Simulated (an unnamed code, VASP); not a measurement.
MgS: VASP beside the unnamed code

Contents of INCAR:

```
PREC = Accurate
ENCUT = 520
EDIFF = 1E-7
ISMEAR = -1
SIGMA = 0.02
LREAL = False
LASPH = True
NELM = 60
ALGO = Normal
ISIF = 2
LWAVE = False
LCHARG = False
GGA = PE
NBANDS = 11
```

File KPOINTS:

```
regular mesh
0
Gamma
  8 8 8
```

File POSCAR:

```
MgS
1.0
    0.0216477984      2.6010528330      2.6010528330
    2.6010528330      0.0216477984      2.6010528330
    2.6010528330      2.6010528330      0.0216477984
Mg S
1 1
Direct
    0.0000000000      0.0000000000      0.0000000000
    0.5000000000      0.5000000000      0.5000000000
```

Input for the unnamed code:

```yaml
crystal:
  lattice:
    - [0.0216477984, 2.601052833, 2.601052833]
    - [2.601052833, 0.0216477984, 2.601052833]
    - [2.601052833, 2.601052833, 0.0216477984]
  atoms:
    - { symbol: Mg, position: [0.0, 0.0, 0.0] }
    - { symbol: S, position: [0.5, 0.5, 0.5] }
kpoints:
  mp_grid: { grid: [8, 8, 8] }
  band_path:
    path:
      - [0.0, 0.0, 0.0]
      - [0.5, 0.0, 0.5]
      - [0.625, 0.25, 0.625]
      - [0.375, 0.375, 0.75]
      - [0.5, 0.5, 0.5]
      - [0.5, 0.25, 0.75]
    npoints: 1
hamiltonian:
  xc: pbe
scf:
  occupations: { method: fermi_dirac, width: 0.02 }
  n_extra_bands: 4
output:
  forces: true
  stress: true
  eigenvalues: true
```

Change from the starting cell: epitaxial_111 strain -0.9%.

Alike in both runs: task single point; functional PBE; k mesh 8 × 8 × 8; occupations fermi-dirac, width 0.02 eV; no spin polarisation.

|  | VASP | unnamed code |
| --- | --- | --- |
| version | VASP 6.6.1 | unnamed code |
| potentials or method | VASP PAW PBE potentials, release 64 (Mg, S) | plane waves, PAW |
| plane-wave cutoff (eV) | 520 | 420 |
| valence electrons in the cell | 8 | 16 |

|  | VASP | unnamed code | unnamed code less VASP |
| --- | --- | --- | --- |
| gap on the k mesh at the Fermi level (eV) | 2.76 | 2.78 | +0.014 |
| pressure (GPa) | 1.9 | 2.2 | +0.31 |
| traceless stress, the component that is largest in VASP (GPa) | -0.47 | -0.47 | +0.001 |

The functional is the same, so the differences come from potentials, cutoffs and numerics. VASP's potentials hold 8 valence electrons a cell and the unnamed code's 16, so a difference there can come from the potentials and not from the codes.

Cost of the runs:

|  | VASP | unnamed code |
| --- | --- | --- |
| wall time | not given | 1.3 s |
| run on | 1 core | 4 threads |
| processor | Intel Xeon Platinum 8488C (Sapphire Rapids) | not recorded |
| launch command | `mpirun -np 1 vasp_std > vasp.out` | `dft run input.yaml --threads 4 --pin off --max-ram 3686MiB --backend cpu --events-out ev --progress --plain --runs-dir out` |

Each time is that of a single run on a shared host, so it is rough. A time includes anything else that the run computed. The unnamed code was a development build.
